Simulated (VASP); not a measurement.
Input of a VASP 6.6.1 run:

INCAR

```
SYSTEM = GaP
  PREC = Accurate
  ENCUT = 500
  EDIFF = 1E-6
  ISMEAR = 0
  SIGMA = 0.02
  LREAL = .FALSE.
  LASPH = .TRUE.
  NELM = 120
  ALGO = Normal
  ISIF = 2
  LWAVE = .FALSE.
  LCHARG = .TRUE.
  GGA = PE
  LELF = .TRUE.
  LVHAR = .TRUE.
  NBANDS = 16
  GGA_COMPAT = .FALSE.
```

KPOINTS

```
regular mesh
0
G
  10 10 10
  0 0 0
```

The input POSCAR:

```
GaP
1.0
    0.0000000000      2.7533029093      2.7533029093
    2.7533029093      0.0000000000      2.7533029093
    2.7533029093      2.7533029093      0.0000000000
Ga P
1 1
Direct
    0.0000000000      0.0000000000      0.0000000000
    0.2500000000      0.2500000000      0.2500000000
```

Potentials or basis: VASP PAW PBE potentials, release 64 (Ga_d, P).

Command:

```console
$ cat potpaw_PBE.64/Ga_d/POTCAR potpaw_PBE.64/P/POTCAR > POTCAR
$ mpirun -np 1 vasp_std > vasp.out
```

Q: Estimate the band gap on the k mesh.

A: 1.57 eV.

Q: Estimate the pressure.

A: -0.1 GPa.

A k mesh can miss the band edges.

The PBE single point behind this (2 atoms in its input) took 63 s of wall time on one MPI rank of Intel Xeon 8259CL. The host was shared with other jobs, which can slow a run.
